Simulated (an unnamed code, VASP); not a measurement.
## Two plane-wave programs on Sc2F

```xyz
6
Lattice="3.4916 0.0000 0.0000 0.0000 3.4916 0.0000 0.0000 0.0000 9.6599" Properties=species:S:1:pos:R:3 pbc="T T T"
Sc    0.0000    1.7458    1.2119
Sc    0.0000    1.7458    6.0419
Sc    1.7458    0.0000    3.6180
Sc    1.7458    0.0000    8.4480
F     0.0000    0.0000    0.0000
F     1.7458    1.7458    4.8300
```

Alike in both runs: functional r2SCAN; k mesh 10 × 10 × 4; occupations gaussian, width 0.1 eV; no spin polarisation.

The unnamed code relaxed the structure, and its values are those at the end. VASP's run is a single point on that final structure, the one shown.

|  | VASP | unnamed code |
| --- | --- | --- |
| version | VASP 6.6.1 | unnamed code |
| potentials or method | VASP PAW PBE potentials, release 64 (Sc_sv, F) | scalar-relativistic, plane waves, PAW |
| plane-wave cutoff (eV) | 520 | 500 |
| valence electrons in the cell | 58 | 58 |

|  | VASP | unnamed code | unnamed code less VASP |
| --- | --- | --- | --- |
| gap on the k mesh at the Fermi level (eV) | none | none | - |
| pressure (GPa) | 0.6 | 0.0 | -0.58 |
| rms of the force components (eV/Å) | 0.043 | 0.000 | -0.0430 |

VASP's potentials were made for PBE, not for r2SCAN. A gap of «none» marks a metal or a gap that the smearing closes.

How long it took:

- unnamed code: 213 s of wall time on 1 thread of an Arm Neoverse V2, started by `dft run input.yaml --threads 1 --pin off --max-ram 2560MiB --backend cpu --events-out ev --progress --plain --runs-dir out`.

Each time is that of a single run on a shared host, so it is rough. The unnamed code's time covers its whole relaxation, of 6 steps. The unnamed code was a development build. These times show the scale of the cost.
